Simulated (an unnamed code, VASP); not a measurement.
SbS4 in VASP and in the unnamed code

```
CELL_PARAMETERS angstrom
-2.15531 2.15531 6.39743
2.15531 -2.15531 6.39743
2.15531 2.15531 -6.39743
ATOMIC_POSITIONS crystal
Sb 0.00000 0.00000 0.00000
S 0.59355 0.14930 0.00000
S 0.14930 0.59355 0.00000
S 0.40645 0.40645 0.55575
S 0.85070 0.85070 0.44425
```

Alike in both runs: functional r2SCAN; k mesh 10 × 10 × 10; occupations gaussian, width 0.1 eV; no spin polarisation.

The unnamed code relaxed the structure, and its values are those at the end. VASP's run is a single point on that final structure, the one shown.

```csv
,VASP,unnamed code
version,VASP 6.6.1,unnamed code
potentials or method,"VASP PAW PBE potentials, release 64 (Sb, S)","scalar-relativistic, plane waves, PAW"
plane-wave cutoff (eV),520,500
valence electrons in the cell,29,39
```

VASP gave:

* gap on the k mesh at the Fermi level (eV): none
* pressure (GPa): 0.1
* rms of the force components (eV/Å): 0.009

Problem. Which values does the unnamed code return?

Solution. gap on the k mesh at the Fermi level (eV): none; pressure (GPa): 0.1; rms of the force components (eV/Å): 0.002.

VASP's potentials were made for PBE, not for r2SCAN. A gap of «none» marks a metal or a gap that the smearing closes. VASP's potentials hold 29 valence electrons a cell and the unnamed code's 39, so a difference there can come from the potentials and not from the codes.

Spin-orbit coupling is off throughout.

Time and hardware:

|  | VASP | unnamed code |
| --- | --- | --- |
| wall time | not given | 58 s |
| run on | 1 core | 2 threads |
| processor | Intel Xeon 6975P-C (Granite Rapids) | Intel Xeon 6975P-C (Granite Rapids) |
| launch command | `mpirun -np 1 vasp_std > vasp.out` | `dft run input.yaml --threads 2 --pin off --max-ram 5120MiB --backend cpu --events-out ev --progress --plain --runs-dir out` |

Each run was timed once on a shared host, so it is rough. The unnamed code's time covers its whole relaxation, of 4 steps. The unnamed code was a development build. These times show the scale of the cost.
